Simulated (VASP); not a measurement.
Here is a VASP 6.6.1 calculation.

INCAR

```
PREC = Accurate
ENCUT = 520
EDIFF = 1E-6
ISMEAR = 0
SIGMA = 0.1
LREAL = F
LASPH = T
NELM = 80
ALGO = Fast
ISIF = 2
LWAVE = F
LCHARG = F
GGA = PE
NBANDS = 12
```

File KPOINTS:

```
Automatic mesh
0
Gamma
  12 12 8
```

Contents of POSCAR:

```
Mg
1.0
    5.7608930875     -1.6133057350      0.0000000000
    5.7608930875      1.6133057350      0.0000000000
    0.0000000000      0.0000000000      5.2604230449
Mg
4
Direct
    0.3838527994      0.8838604149      0.7500000000
    0.1161395851      0.6161472006      0.7500000000
    0.8838604149      0.3838527994      0.2500000000
    0.6161472006      0.1161395851      0.2500000000
```

Potentials or basis: VASP PAW PBE potentials, release 64 (Mg).

The run is started by

```bash
$ cat potpaw_PBE.64/Mg/POTCAR > POTCAR
$ mpirun -np 1 vasp_std > vasp.out
```

Question: Estimate the pressure.

Answer: -0.1 GPa.

Question: What does it give for the band gap on the k mesh?

Answer: Zero (bands 4 and 5 overlap by 2.57 eV).

Forces in eV/Å, atoms in the order of the input:
```
Mg   0.003  0.000  0.000
Mg  -0.003  0.000  0.000
Mg   0.003  0.000  0.000
Mg  -0.003  0.000  0.000
```

Caveat: the cell differs from its parent crystal (atoms taken out, then relaxed in part).

The PBE single point behind this (4 atoms in its input) took 2.2 min on one MPI rank of Intel Xeon 6975P-C (Granite Rapids). The host was shared with other jobs.
